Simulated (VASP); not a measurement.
# Mg2Si (Fm-3m) in VASP: notebook, part 3 of 3

VASP 6.6.1. The steps go on from the part before.

### 4 Single point, PBE

Input file INCAR:

```
  PREC = Accurate
  ENCUT = 600
  EDIFF = 1E-6
  ISMEAR = 1
  SIGMA = 0.001
  LREAL = False
  LASPH = True
  NELM = 120
  ALGO = Normal
  ISIF = 2
  LWAVE = False
  LCHARG = False
  GGA = PE
  NBANDS = 11
  GGA_COMPAT = False
```

Input file KPOINTS:

```
regular mesh
0
Gamma
  6 6 6
```

Input file POSCAR:

```
Mg2Si
1.0
    0.0000000000      3.1689705500      3.1689705500
    3.1689705500      0.0000000000      3.1689705500
    3.1689705500      3.1689705500      0.0000000000
Mg Si
2 1
Direct
    0.2500000000      0.2500000000      0.2500000000
    0.7500000000      0.7500000000      0.7500000000
    0.0000000000      0.0000000000      0.0000000000
```

Potentials or basis: VASP PAW PBE potentials, release 64 (Mg, Si).

The run is started by

```
$ cat potpaw_PBE.64/Mg/POTCAR potpaw_PBE.64/Si/POTCAR > POTCAR
$ mpirun -np 1 vasp_std > vasp.out
```

OUTCAR:

```text
PREC = Accurate
   ENCUT = 600
   EDIFF = 1E-6
   ISMEAR = 1
   LREAL = False
   LASPH = True
   NELM = 120
   ISIF = 2
   GGA = PE

 ion  position               nearest neighbor table
   1  0.250  0.250  0.250-   3 2.74   3 2.74   3 2.74   3 2.74   2 3.17   2 3.17   2 3.17   2 3.17
                             2 3.17   2 3.17
   2  0.750  0.750  0.750-   3 2.74   3 2.74   3 2.74   3 2.74   1 3.17   1 3.17   1 3.17   1 3.17
                             1 3.17   1 3.17
   3  0.000  0.000  0.000-   2 2.74   2 2.74   2 2.74   1 2.74   1 2.74   1 2.74   2 2.74   1 2.74

  LATTYP: Found a face centered cubic cell.
 ALAT       =     6.3379411000

  Lattice vectors:

 A1 = (   0.0000000000,   3.1689705500,   3.1689705500)
 A2 = (   3.1689705500,   0.0000000000,   3.1689705500)
 A3 = (   3.1689705500,   3.1689705500,   0.0000000000)

Analysis of symmetry for initial positions (statically):
=====================================================================
 Subroutine PRICEL returns:
 Original cell was already a primitive cell.

 Routine SETGRP: Setting up the symmetry group for a
 face centered cubic supercell.

 Subroutine GETGRP returns: Found 48 space group operations
 (whereof 48 operations were pure point group operations)
 out of a pool of 48 trial point group operations.

The static configuration has the point symmetry O_h .

Analysis of symmetry for dynamics (positions and initial velocities):
=====================================================================
 Subroutine PRICEL returns:
 Original cell was already a primitive cell.

 Routine SETGRP: Setting up the symmetry group for a
 face centered cubic supercell.

 Subroutine GETGRP returns: Found 48 space group operations
 (whereof 48 operations were pure point group operations)
 out of a pool of 48 trial point group operations.

The dynamic configuration has the point symmetry O_h .

 Subroutine INISYM returns: Found 48 space group operations
 (whereof 48 operations are pure point group operations),
 and found     1 'primitive' translations

----------------------------------------------------------------------------------------

                                     Primitive cell

  volume of cell :      63.6480

  direct lattice vectors                    reciprocal lattice vectors
     0.000000000  3.168970550  3.168970550    -0.157779945  0.157779945  0.157779945
     3.168970550  0.000000000  3.168970550     0.157779945 -0.157779945  0.157779945
     3.168970550  3.168970550  0.000000000     0.157779945  0.157779945 -0.157779945

  length of vectors
     4.481601131  4.481601131  4.481601131     0.273282882  0.273282882  0.273282882

  position of ions in fractional coordinates (direct lattice)
     0.250000000  0.250000000  0.250000000
     0.750000000  0.750000000  0.750000000
     0.000000000  0.000000000  0.000000000

  ion indices of the primitive-cell ions
   primitive index   ion index
                 1           1
                 2           2
                 3           3

----------------------------------------------------------------------------------------

 KPOINTS: regular mesh

Automatic generation of k-mesh.
[... 38 lines left out ...]
 -0.333333  0.500000  0.166667     12.000000
   k-points           NKPTS =     16   k-points in BZ     NKDIM =     16   number of bands    NBANDS=     11
   number of dos      NEDOS =    301   number of ions     NIONS =      3
   total plane-waves  NPLWV =  46656
   dimension x,y,z NGX =    36 NGY =   36 NGZ =   36
   dimension x,y,z NGXF=    72 NGYF=   72 NGZF=   72
   ions per type =               2   1
   NGX,Y,Z   is equivalent  to a cutoff of  13.35, 13.35, 13.35 a.u.
   NGXF,Y,Z  is equivalent  to a cutoff of  26.71, 26.71, 26.71 a.u.
 SYSTEM =  unknown system
   PREC   = accura    normal or accurate (medium, high low for compatibility)
   ISTART =      0    job   : 0-new  1-cont  2-samecut
   ICHARG =      2    charge: 1-file 2-atom 10-const
   ISPIN  =      1    spin polarized calculation?
   LNONCOLLINEAR =      F non collinear calculations
   LSORBIT =      F    spin-orbit coupling
   LASPH  =      T    aspherical Exc in radial PAW
   ENCUT  =  600.0 eV  44.10 Ry    6.64 a.u.   8.95  8.95  8.95*2*pi/ulx,y,z
   NELM   =    120;   NELMIN=  2; NELMDL= -5     # of ELM steps
   EDIFF  = 0.1E-05   stopping-criterion for ELM
   LREAL  =      F    real-space projection
   EDIFFG = 0.1E-04   stopping-criterion for IOM
   NSW    =      0    number of steps for IOM
   IBRION =     -1    ionic relax: 0-MD 1-quasi-New 2-CG
   NFREE  =      0    steps in history (QN), initial steepest desc. (CG)
   ISIF   =      2    stress and relaxation
   ISYM   =      2    0-nonsym 1-usesym 2-fastsym
   POTIM  = 0.5000    time-step for ionic-motion
   TEBEG  =    0.0;   TEEND  =   0.0 temperature during run
   PSTRESS=    0.0 pullay stress
   NELECT =       8.0000    total number of electrons
   NUPDOWN=      -1.0000    fix difference up-down
   EMIN   =  10.00;   EMAX   =-10.00  energy-range for DOS
   EFERMI =   0.00;   METHOD = LEGACY
   ISMEAR =     1;   SIGMA  =   0.00  broadening in eV -4-tet -1-fermi 0-gaus
   EFERMI_NEDOS =   21; number of points for ismear=-14 and -15
   IALGO  =     38    algorithm
   IMIX   =      4    mixing-type and parameters
     AMIX     =   0.40;   BMIX     =  1.00
     AMIX_MAG =   1.60;   BMIX_MAG =  1.00
  volume/ion in A,a.u.               =      21.22       143.17
  Fermi-wavevector in a.u.,A,eV,Ry     =   0.820056  1.549680  9.149798  0.672491
  Thomas-Fermi vector in A             =   1.930970
   LORBIT       =      0    0 simple, 1 ext, 2 COOP (PROOUT), +10 PAW based schemes
   GGA     = PE    functional components
   LHFCALC =     F    Hartree Fock is set to
   AEXX    =    0.0000 exact exchange contribution
   IVDW    =     0    specifies the selected vdW correction
   LEPSILON=     F    determine dielectric tensor
   LRPA    =     F    only Hartree local field effects (RPA)
 non-spin polarized calculation
 Methfessel and Paxton  Order N= 1 SIGMA  =   0.00
  energy-cutoff  :      600.00
  volume of cell :       63.65
 maximum number of plane-waves:      2158
   NGX = 17   NGY = 17   NGZ = 17

 number of electron       8.0000000 magnetization

 Free energy of the ion-electron system (eV)
  ---------------------------------------------------
  ext. energy  EPLUGINS =         0.00000000
  ---------------------------------------------------
  free energy    TOTEN  =        -8.89485713 eV

  energy without entropy =       -8.89485793  energy(sigma->0) =       -8.89485739

 E-fermi :   3.6436     XC(G=0):  -8.8072

 val. band max:        3.6427546246   @ k =   0.0000   0.0000   0.0000
 cond. band min:       3.8362426252   @ k =   0.5000   0.5000   0.0000
 fundamental gap:      0.1934880006
 Fermi energy:         3.6435964972

 k-point     1 :       0.0000    0.0000    0.0000
  band No.  band energies     occupation
      1      -5.4963      2.00000
      2       3.6428      2.00001
      3       3.6428      2.00000
      4       3.6428      2.00000
      5       5.5547      0.00000
      6       6.2131      0.00000
      7       6.2131      0.00000
      8       6.2131      0.00000
      9       9.2878      0.00000
     10       9.2878      0.00000
     11      10.1746      0.00000
[... 197 lines left out ...]
 k-point    16 :      -0.3333    0.5000    0.1667
  band No.  band energies     occupation
      1      -3.4595      2.00000
      2      -0.4286      2.00000
      3       0.6390      2.00000
      4       1.1080      2.00000
      5       5.3810      0.00000
      6       5.7799      0.00000
      7       8.6979      0.00000
      8       8.8251      0.00000
      9      11.8595      0.00000
     10      12.1075      0.00000
     11      12.4012      0.00000

------------------------ aborting loop because EDIFF is reached ----------------------------------------

  FORCE on cell =-STRESS in cart. coord.  units (eV):
  Direction    XX          YY          ZZ          XY          YZ          ZX
  --------------------------------------------------------------------------------------
  -------------------------------------------------------------------------------------
  Total        0.2221477      0.2221477      0.2221477      0.0000000      0.0000000      0.0000000
  in kB        5.5920084      5.5920084      5.5920084      0.0000000      0.0000000      0.0000000
  external PRESSURE =       5.5920084 kB  Pullay stress =       0.0000000 kB

 VOLUME and BASIS-vectors are now :
 -----------------------------------------------------------------------------
  energy-cutoff  :      600.00
  volume of cell :       63.65
      direct lattice vectors                 reciprocal lattice vectors
     0.000000000  3.168970550  3.168970550    -0.157779945  0.157779945  0.157779945
     3.168970550  0.000000000  3.168970550     0.157779945 -0.157779945  0.157779945
     3.168970550  3.168970550  0.000000000     0.157779945  0.157779945 -0.157779945

 POSITION                                       TOTAL-FORCE (eV/Angst)
 -----------------------------------------------------------------------------------
      1.58449      1.58449      1.58449         0.000000      0.000000      0.000000
      4.75346      4.75346      4.75346        -0.000000     -0.000000     -0.000000
      0.00000      0.00000      0.00000        -0.000000      0.000000      0.000000
 -----------------------------------------------------------------------------------
    total drift:                               -0.000000     -0.000000     -0.000000

  FREE ENERGIE OF THE ION-ELECTRON SYSTEM (eV)
  ---------------------------------------------------
  free  energy   TOTEN  =        -8.8948571260 eV

  energy  without entropy=       -8.8948579313  energy(sigma->0) =       -8.89485739
```

Run time: 12 s. Hardware: 1 thread of Intel Xeon 8259CL, shared host; peak memory 0.2 GiB.

What came out:

```yaml
Free_energy: -8.8949 eV
Pressure: 0.6 GPa
Band_gap_on_the_k_mesh: 0.19 eV (least direct gap 1.91 eV)
```

Caveat: semilocal functionals underestimate gaps, and a narrow one can read as zero.

### 5 The runs side by side

| level | smearing | gap on the mesh (eV) | pressure (GPa) |
| --- | --- | --- | --- |
| PBE | gaussian 0.01 eV | 0.19 | 0.6 |
| PBE+D4 | gaussian 0.01 eV | 0.19 | -1.1 |
| PBE | methfessel-paxton 0.001 eV | 0.19 | 0.6 |

Alike in all rows: task single point; potentials or basis VASP PAW PBE potentials, release 64 (Mg, Si); no spin polarisation; cell as given; k mesh 6 × 6 × 6; cutoff (eV) 600.

The pressure there spans -1.1 GPa (PBE+D4) to 0.6 GPa (PBE); a positive pressure means that this level wants a larger cell, a negative one a smaller.

Caveats: semilocal functionals underestimate gaps, and a narrow one can read as zero.

Total energies depend on the potentials used, so only differences within one code and one set of settings carry meaning.
